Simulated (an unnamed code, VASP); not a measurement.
**K: VASP beside the unnamed code**

Contents of INCAR:

```
SYSTEM = K
  ALGO = Normal
  EDIFF = 1E-6
  ENCUT = 500
  GGA = PE
  GGA_COMPAT = .False.
  ISIF = 2
  ISMEAR = 1
  LASPH = .True.
  LCHARG = .True.
  LELF = .True.
  LREAL = .False.
  LVHAR = .True.
  LWAVE = .False.
  NBANDS = 10
  NELM = 120
  PREC = Accurate
  SIGMA = 0.063
```

Contents of KPOINTS:

```
k-points
0
Gamma
  6 6 6
  0 0 0
```

File POSCAR:

```
K
1.0
   -2.6180000000      2.6180000000      2.6180000000
    2.6180000000     -2.6180000000      2.6180000000
    2.6180000000      2.6180000000     -2.6180000000
K
1
Direct
    0.0954927426      0.0000000000      0.0954927426
```

Input for the unnamed code:

```yaml
crystal:
  lattice:
    - [-2.618, 2.618, 2.618]
    - [2.618, -2.618, 2.618]
    - [2.618, 2.618, -2.618]
  atoms:
    - { symbol: K, position: [0.0954927426, 0.0, 0.0954927426] }
basis:
  ecutwfc: 420
kpoints:
  mp_grid: { grid: [6, 6, 6] }
  band_path: { path: [[0, 0, 0], [0.5, 0, 0], [0.5, 0.5, 0.5]], npoints: 4 }
hamiltonian:
  xc: pbe
scf:
  occupations: { method: methfessel_paxton, width: 0.063 }
output:
  forces: true
  stress: true
  eigenvalues: true
```

Alike in both runs: task single point; functional PBE; k mesh 6 × 6 × 6; occupations methfessel-paxton of order 1, width 0.063 eV; no spin polarisation.

|  | VASP | unnamed code |
| --- | --- | --- |
| version | VASP 6.6.1 | unnamed code |
| potentials or method | VASP PAW PBE potentials, release 64 (K_sv) | scalar-relativistic, plane waves, PAW |
| plane-wave cutoff (eV) | 500 | 420 |
| valence electrons in the cell | 9 | 9 |

```tsv
	VASP	unnamed code	unnamed code less VASP
gap on the k mesh at the Fermi level (eV)	none	none	-
pressure (GPa)	0.1	0.1	+0.01
```

A gap of «none» marks a metal or a gap that the smearing closes. The functional is the same, so the differences come from potentials, cutoffs and numerics.

Cost of the runs:

|  | VASP | unnamed code |
| --- | --- | --- |
| wall time | not given | 2.5 s |
| run on | 1 core | 1 thread |
| processor | AMD EPYC 7R13 (Zen 3) | not recorded |
| launch command | `mpirun -np 1 vasp_std > vasp.out` | `dft run input.yaml --threads 1 --pin off --max-ram 1331MiB --backend cpu --events-out ev --progress --plain --runs-dir out` |

Each run was timed once on a shared host, so it is rough. A run may also have computed things that aren't shown. The unnamed code was a development build.
